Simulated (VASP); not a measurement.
# Co (P-3m1) in VASP: notebook, part 2 of 2

VASP 6.6.1. The steps go on from the part before.

**3. Single point, LDA, collinear spin, antiferromagnetic start**

File INCAR:

```
SYSTEM = Co
PREC = Accurate
ENCUT = 600
EDIFF = 1E-6
ISMEAR = -1
SIGMA = 0.1
LREAL = .FALSE.
LASPH = .TRUE.
NELM = 200
ALGO = Normal
ISIF = 2
LWAVE = .FALSE.
LCHARG = .TRUE.
ISPIN = 2
MAGMOM = 2.5 -2.5
LORBIT = 11
LMAXMIX = 4
LELF = .TRUE.
LVHAR = .TRUE.
NBANDS = 20
GGA_COMPAT = .FALSE.
```

File KPOINTS:

```
regular mesh
0
G
  16 16 9
  0 0 0
```

File POSCAR:

```
Co
1.0
    2.4624913500      0.0000000000      0.0000000000
   -1.2312451800      2.1325797900      0.0000000000
    0.0000000000      0.0000000000      4.1457912458
Co
2
Direct
    0.6666666667      0.3333333333      0.2598610000
    0.3333333333      0.6666666667      0.7401390000
```

Potentials or basis: VASP PAW LDA potentials, release 64 (Co).

On the command line:

```bash
$ cat potpaw_LDA.64/Co/POTCAR > POTCAR
$ mpirun -np 1 vasp_std > vasp.out
```

OUTCAR:

```text
SYSTEM = Co
   PREC = Accurate
   ENCUT = 600
   EDIFF = 1E-6
   ISMEAR = -1
   LREAL = .FALSE.
   LASPH = .TRUE.
   NELM = 200
   ISIF = 2
   ISPIN = 2
   LORBIT = 11

 ion  position               nearest neighbor table
   1  0.667  0.333  0.260-   2 2.45   2 2.45   2 2.45   2 2.58   2 2.58   2 2.58
   2  0.333  0.667  0.740-   1 2.45   1 2.45   1 2.45   1 2.58   1 2.58   1 2.58

  LATTYP: Found a hexagonal cell.
 ALAT       =     2.4624913500
 C/A-ratio  =     1.6835759629

  Lattice vectors:

 A1 = (   2.4624913500,   0.0000000000,   0.0000000000)
 A2 = (  -1.2312451800,   2.1325797900,   0.0000000000)
 A3 = (   0.0000000000,   0.0000000000,   4.1457912458)

Analysis of symmetry for initial positions (statically):
=====================================================================
 Subroutine PRICEL returns:
 Original cell was already a primitive cell.

 Routine SETGRP: Setting up the symmetry group for a
 hexagonal supercell.

 Subroutine GETGRP returns: Found 12 space group operations
 (whereof 12 operations were pure point group operations)
 out of a pool of 24 trial point group operations.

The static configuration has the point symmetry D_3d.

Analysis of symmetry for dynamics (positions and initial velocities):
=====================================================================
 Subroutine PRICEL returns:
 Original cell was already a primitive cell.

 Routine SETGRP: Setting up the symmetry group for a
 hexagonal supercell.

 Subroutine GETGRP returns: Found 12 space group operations
 (whereof 12 operations were pure point group operations)
 out of a pool of 24 trial point group operations.

The dynamic configuration has the point symmetry D_3d.

Analysis of structural, dynamic, and magnetic symmetry:
=====================================================================
 Subroutine PRICEL returns:
 Original cell was already a primitive cell.

 Routine SETGRP: Setting up the symmetry group for a
 hexagonal supercell.

 Subroutine GETGRP returns: Found 12 space group operations
 (whereof 12 operations were pure point group operations)
 out of a pool of 24 trial point group operations.

[... 140 lines left out ...]

 Free energy of the ion-electron system (eV)
  ---------------------------------------------------
  ext. energy  EPLUGINS =         0.00000000
  ---------------------------------------------------
  free energy    TOTEN  =       -15.86689090 eV

  energy without entropy =      -15.67980936  energy(sigma->0) =      -15.77335013

 E-fermi :   9.7983     XC(G=0): -13.7278

 val. band max:        9.7979596640   @ k =   0.0000   0.3750   0.1111
 cond. band min:       9.7983419580   @ k =   0.3750   0.0000   0.1111
 fundamental gap:      0.0003822940
 Fermi energy:         9.7983226887

 spin component 1

 k-point     1 :       0.0000    0.0000    0.0000
  band No.  band energies     occupation
      1       1.0502      1.00000
      2       5.1448      1.00000
      3       7.8107      1.00000
      4       8.0411      1.00000
      5       8.0411      1.00000
      6       8.3139      1.00000
[... 541 lines left out ...]
     19      30.6279      0.00000
     20      39.0772      0.00000

 [... further k-points ...]

 spin component 2

 k-point     1 :       0.0000    0.0000    0.0000
  band No.  band energies     occupation
      1       1.0502      1.00000
      2       5.1448      1.00000
      3       7.8107      1.00000
      4       8.0411      1.00000
      5       8.0411      1.00000
      6       8.3139      1.00000
[... 541 lines left out ...]
     19      30.6279      0.00000
     20      39.0772      0.00000

 [... further k-points ...]
[... 5 lines left out ...]
  --------------------------------------------------------------------------------------
  -------------------------------------------------------------------------------------
  Total       -3.2964677     -3.2964669     -4.6232928     -0.0000008      0.0000000     -0.0000000
  in kB     -242.5894878   -242.5894251   -340.2315187     -0.0000563      0.0000000     -0.0000000
  external PRESSURE =    -275.1368106 kB  Pullay stress =       0.0000000 kB

 VOLUME and BASIS-vectors are now :
 -----------------------------------------------------------------------------
  energy-cutoff  :      600.00
  volume of cell :       21.77
      direct lattice vectors                 reciprocal lattice vectors
     2.462491350  0.000000000  0.000000000     0.406092797  0.234457722  0.000000000
    -1.231245180  2.132579790  0.000000000     0.000000000  0.468915632  0.000000000
     0.000000000  0.000000000  4.145791246     0.000000000  0.000000000  0.241208479

 POSITION                                       TOTAL-FORCE (eV/Angst)
 -----------------------------------------------------------------------------------
      1.23125      0.71086      1.07733         0.000000      0.000000     -0.381079
      0.00000      1.42172      3.06846        -0.000000      0.000000      0.381079
 -----------------------------------------------------------------------------------
    total drift:                               -0.000000      0.000000      0.000000

  FREE ENERGIE OF THE ION-ELECTRON SYSTEM (eV)
  ---------------------------------------------------
  free  energy   TOTEN  =       -15.8668909025 eV

  energy  without entropy=      -15.6798093573  energy(sigma->0) =      -15.77335013

 total charge

# of ion       s       p       d       tot
------------------------------------------
    1        0.483   0.509   7.289   8.282
    2        0.483   0.509   7.289   8.282
--------------------------------------------------
tot          0.966   1.019  14.579  16.564

 magnetization (x)

# of ion       s       p       d       tot
------------------------------------------
    1        0.000   0.000   0.002   0.002
    2       -0.000  -0.000  -0.002  -0.002
--------------------------------------------------
tot          0.000   0.000   0.000   0.000
```

Run time: 5.9 min. Hardware: 1 thread of Oxide Virtual Turin-like, shared host; peak memory 0.24 GiB.

Results:

```
Free energy                                           : -15.8669 eV
Pressure                                              : -27.5 GPa
Largest force                                         : 0.381 eV/Å
Band gap on the k mesh                                : zero (filled and empty bands overlap)
Net moment                                            : 0.00 μB per cell
Valence electrons inside the program's atomic spheres : Co 8.28
```

Forces on the atoms (eV/Å):
```
Co   0.000  0.000 -0.381
Co   0.000  0.000  0.381
```

Stress tensor (GPa, compression positive):
```
-24.26   0.00   0.00
  0.00 -24.26   0.00
  0.00   0.00 -34.02
```

Levels at points of the mesh, in eV from the Fermi level:
Spin up:
| k point | band 7 | band 8 | band 9 | band 10 | band 11 | band 12 |
| --- | --- | --- | --- | --- | --- | --- |
| (0.00, 0.00, 0.00) | -1.48 | -0.86 | -0.86 | -0.33 | 0.14 | 0.14 |
| (0.50, 0.00, 0.00) | -1.47 | 0.30 | 0.34 | 0.47 | 1.99 | 3.96 |
Spin down:
| k point | band 6 | band 7 | band 8 | band 9 | band 10 | band 11 | band 12 | band 13 |
| --- | --- | --- | --- | --- | --- | --- | --- | --- |
| (0.00, 0.00, 0.00) | -1.48 | -1.48 | -0.86 | -0.86 | -0.33 | 0.14 | 0.14 | 6.26 |
| (0.50, 0.00, 0.00) | -1.75 | -1.47 | 0.30 | 0.34 | 0.47 | 1.99 | 3.96 | 9.56 |

Caveat: the stress differs along the axes, from -34 to -24 GPa; the moments typed at the start vanished in this run.

**4. Single point, LDA, collinear spin, antiferromagnetic start**

File INCAR:

```
ALGO     = Normal         # electronic algorithm
EDIFF    = 1E-6           # SCF threshold, eV
ENCUT    = 600            # plane-wave cutoff, eV
GGA_COMPAT= False        
ISIF     = 2              # what is computed and relaxed
ISMEAR   = -1             # smearing method
ISPIN    = 2              # spin polarisation
LASPH    = True           # aspherical terms in the spheres
LCHARG   = False          # write CHGCAR
LMAXMIX  = 4              # l up to which the mixer works
LORBIT   = 11             # projections on sites
LREAL    = False          # projectors in reciprocal space
LWAVE    = False          # write WAVECAR
MAGMOM   = 2.5 -2.5       # initial moments
NBANDS   = 20             # bands
NELM     = 200            # most SCF steps
PREC     = Accurate       # precision mode
SIGMA    = 0.1            # smearing width, eV
```

File KPOINTS:

```
k-points
0
Gamma
  16 16 9
```

File POSCAR:

```
Co
1.0
    2.4873650000      0.0000000000      0.0000000000
   -1.2436820000      2.1541210000      0.0000000000
    0.0000000000      0.0000000000      4.0632900000
Co
2
Direct
    0.6666666667      0.3333333333      0.2598610000
    0.3333333333      0.6666666667      0.7401390000
```

On the command line:

```bash
$ cat potpaw_LDA.64/Co/POTCAR > POTCAR
$ mpirun -np 1 vasp_std > vasp.out
```

Run time: 4.6 min. Hardware: 1 thread of Oxide Virtual Turin-like, shared host; peak memory 0.24 GiB.

Results (log left out):

* Free energy: -15.8842 eV
* Pressure: -27.8 GPa
* Largest force: 0.448 eV/Å
* Band gap on the k mesh: zero (filled and empty bands overlap)
* Net moment: 0.00 μB per cell
* Valence electrons inside the program's atomic spheres: Co 8.28

Forces in eV/Å, atoms in the order of the input:
```
Co   0.000  0.000 -0.448
Co   0.000  0.000  0.448
```

Stress tensor (GPa, compression positive):
```
-26.76   0.00   0.00
  0.00 -26.76   0.00
  0.00   0.00 -29.76
```

Levels at points of the mesh, in eV from the Fermi level:
Spin up:
| k point | band 6 | band 7 | band 8 | band 9 | band 10 | band 11 | band 12 | band 13 |
| --- | --- | --- | --- | --- | --- | --- | --- | --- |
| (0.00, 0.00, 0.00) | -1.47 | -1.47 | -0.98 | -0.98 | -0.03 | 0.12 | 0.12 | 6.67 |
| (0.50, 0.00, 0.00) | -1.75 | -1.40 | 0.26 | 0.33 | 0.43 | 1.93 | 3.86 | 9.71 |
Spin down:
```
           k point  band 6  band 7  band 8  band 9  band 10  band 11  band 12  band 13
(0.00, 0.00, 0.00)   -1.47   -1.47   -0.98   -0.98    -0.03     0.12     0.12     6.67
(0.50, 0.00, 0.00)   -1.75   -1.40    0.26    0.33     0.43     1.93     3.86     9.71
```

Caveat: the cell stands under tension; the moments typed at the start vanished in this run.

**5. Single point, LDA, collinear spin, antiferromagnetic start**

File INCAR:

```
  PREC = Accurate
  ENCUT = 600
  EDIFF = 1E-6
  ISMEAR = -1
  SIGMA = 0.1
  LREAL = F
  LASPH = T
  NELM = 200
  ALGO = Normal
  ISIF = 2
  LWAVE = F
  LCHARG = F
  ISPIN = 2
  MAGMOM = 2.5 -2.5
  LORBIT = 11
  LMAXMIX = 4
  NBANDS = 20
  GGA_COMPAT = F
```

File KPOINTS:

```
Automatic mesh
0
Gamma
  16 16 9
```

File POSCAR:

```
Co
1.0
    2.5122386500      0.0000000000      0.0000000000
   -1.2561188200      2.1756622100      0.0000000000
    0.0000000000      0.0000000000      3.9832271346
Co
2
Direct
    0.6666666667      0.3333333333      0.2598610000
    0.3333333333      0.6666666667      0.7401390000
```

Potentials or basis: VASP PAW LDA potentials, release 64 (Co).

On the command line:

```bash
$ cat potpaw_LDA.64/Co/POTCAR > POTCAR
$ mpirun -np 1 vasp_std > vasp.out
```

OUTCAR:

```text
PREC = Accurate
   ENCUT = 600
   EDIFF = 1E-6
   ISMEAR = -1
   LREAL = F
   LASPH = T
   NELM = 200
   ISIF = 2
   ISPIN = 2
   LORBIT = 11

 ion  position               nearest neighbor table
   1  0.667  0.333  0.260-   2 2.40   2 2.40   2 2.40   2 2.53   2 2.53   2 2.53
   2  0.333  0.667  0.740-   1 2.40   1 2.40   1 2.40   1 2.53   1 2.53   1 2.53

  LATTYP: Found a hexagonal cell.
 ALAT       =     2.5122386500
 C/A-ratio  =     1.5855289602

  Lattice vectors:

 A1 = (   2.5122386500,   0.0000000000,   0.0000000000)
 A2 = (  -1.2561188200,   2.1756622100,   0.0000000000)
 A3 = (   0.0000000000,   0.0000000000,   3.9832271346)

Analysis of symmetry for initial positions (statically):
=====================================================================
 Subroutine PRICEL returns:
 Original cell was already a primitive cell.

 Routine SETGRP: Setting up the symmetry group for a
 hexagonal supercell.

 Subroutine GETGRP returns: Found 12 space group operations
 (whereof 12 operations were pure point group operations)
 out of a pool of 24 trial point group operations.

The static configuration has the point symmetry D_3d.

Analysis of symmetry for dynamics (positions and initial velocities):
=====================================================================
 Subroutine PRICEL returns:
 Original cell was already a primitive cell.

 Routine SETGRP: Setting up the symmetry group for a
 hexagonal supercell.

 Subroutine GETGRP returns: Found 12 space group operations
 (whereof 12 operations were pure point group operations)
 out of a pool of 24 trial point group operations.

The dynamic configuration has the point symmetry D_3d.

Analysis of structural, dynamic, and magnetic symmetry:
=====================================================================
 Subroutine PRICEL returns:
 Original cell was already a primitive cell.

 Routine SETGRP: Setting up the symmetry group for a
[... 149 lines left out ...]
  ext. energy  EPLUGINS =         0.00000000
  ---------------------------------------------------
  free energy    TOTEN  =       -15.88355060 eV

  energy without entropy =      -15.69355262  energy(sigma->0) =      -15.78855161

 E-fermi :   9.8198     XC(G=0): -13.7279

 val. band max:        9.8184544334   @ k =  -0.0625   0.4375   0.3333
 cond. band min:       9.8204732199   @ k =   0.3750  -0.0000   0.3333
 fundamental gap:      0.0020187865
 Fermi energy:         9.8198340412

 spin component 1

 k-point     1 :       0.0000    0.0000    0.0000
  band No.  band energies     occupation
      1       1.0514      1.00000
      2       5.2256      1.00000
      3       8.0430      1.00000
      4       8.0430      1.00000
      5       8.1069      1.00000
      6       8.3498      1.00000
[... 541 lines left out ...]
     19      30.6420      0.00000
     20      38.1076      0.00000

 [... further k-points ...]

 spin component 2

 k-point     1 :       0.0000    0.0000    0.0000
  band No.  band energies     occupation
      1       1.0514      1.00000
      2       5.2256      1.00000
      3       8.0430      1.00000
      4       8.0430      1.00000
      5       8.1069      1.00000
      6       8.3498      1.00000
[... 541 lines left out ...]
     19      30.6420      0.00000
     20      38.1076      0.00000

 [... further k-points ...]

------------------------ aborting loop because EDIFF is reached ----------------------------------------

  FORCE on cell =-STRESS in cart. coord.  units (eV):
  Direction    XX          YY          ZZ          XY          YZ          ZX
  --------------------------------------------------------------------------------------
  -------------------------------------------------------------------------------------
  Total       -3.9075196     -3.9075186     -3.4356957     -0.0000009      0.0000000      0.0000000
  in kB     -287.5572430   -287.5571687   -252.8353752     -0.0000667      0.0000000      0.0000000
  external PRESSURE =    -275.9832623 kB  Pullay stress =       0.0000000 kB

 VOLUME and BASIS-vectors are now :
 -----------------------------------------------------------------------------
  energy-cutoff  :      600.00
  volume of cell :       21.77
      direct lattice vectors                 reciprocal lattice vectors
     2.512238650  0.000000000  0.000000000     0.398051356  0.229814995  0.000000000
    -1.256118820  2.175662210  0.000000000     0.000000000  0.459630174  0.000000000
     0.000000000  0.000000000  3.983227135     0.000000000  0.000000000  0.251052718

 POSITION                                       TOTAL-FORCE (eV/Angst)
 -----------------------------------------------------------------------------------
      1.25612      0.72522      1.03509         0.000000     -0.000000     -0.511842
      0.00000      1.45044      2.94814        -0.000000      0.000000      0.511842
 -----------------------------------------------------------------------------------
    total drift:                               -0.000000      0.000000      0.000000

  FREE ENERGIE OF THE ION-ELECTRON SYSTEM (eV)
  ---------------------------------------------------
  free  energy   TOTEN  =       -15.8835506011 eV

  energy  without entropy=      -15.6935526199  energy(sigma->0) =      -15.78855161

 total charge

# of ion       s       p       d       tot
------------------------------------------
    1        0.482   0.509   7.290   8.282
    2        0.482   0.509   7.290   8.282
--------------------------------------------------
tot          0.965   1.019  14.580  16.564

 magnetization (x)

# of ion       s       p       d       tot
------------------------------------------
    1       -0.000  -0.000  -0.001  -0.001
    2        0.000   0.000   0.001   0.001
--------------------------------------------------
tot          0.000   0.000   0.000   0.000
```

stdout:

```text
POSCAR found type information on POSCAR Co
 POSCAR found :  1 types and       2 ions
 scaLAPACK will be used
 LDA part: xc-table for (Slater(with rela. corr.)+CA(PZ))
 , standard interpolation
 POSCAR, INCAR and KPOINTS ok, starting setup
 FFT: planning ... GRIDC
 FFT: planning ... GRID_SOFT
 FFT: planning ... GRID
 WAVECAR not read
 entering main loop
```

Run time: 4.1 min. Hardware: 1 thread of Oxide Virtual Turin-like, shared host; peak memory 0.24 GiB.

What came out:

- Free energy: -15.8836 eV
- Pressure: -27.6 GPa
- Largest force: 0.512 eV/Å
- Band gap on the k mesh: zero (filled and empty bands overlap)
- Net moment: 0.00 μB per cell
- Valence electrons inside the program's atomic spheres: Co 8.28

Forces in eV/Å, atoms in the order of the input:
```
Co   0.000  0.000 -0.512
Co   0.000  0.000  0.512
```

Stress tensor (GPa, compression positive):
```
-28.76   0.00   0.00
  0.00 -28.76   0.00
  0.00   0.00 -25.28
```

Levels at points of the mesh, in eV from the Fermi level:
Spin up:
```
           k point  band 6  band 7  band 8  band 9  band 10  band 11  band 12  band 13
(0.00, 0.00, 0.00)   -1.47   -1.47   -1.09   -1.09     0.11     0.11     0.29     7.09
(0.50, 0.00, 0.00)   -1.69   -1.32    0.19    0.34     0.41     1.87     3.75     9.89
```
Spin down:
```csv
k point,band 5,band 6,band 7,band 8,band 9,band 10,band 11,band 12,band 13,band 14
"(0.00, 0.00, 0.00)",-1.71,-1.47,-1.47,-1.09,-1.09,0.11,0.11,0.29,7.09,21.75
"(0.50, 0.00, 0.00)",-2.03,-1.69,-1.32,0.19,0.34,0.41,1.87,3.75,9.89,10.86
```

Caveat: the cell stands under tension; the moments typed at the start vanished in this run.
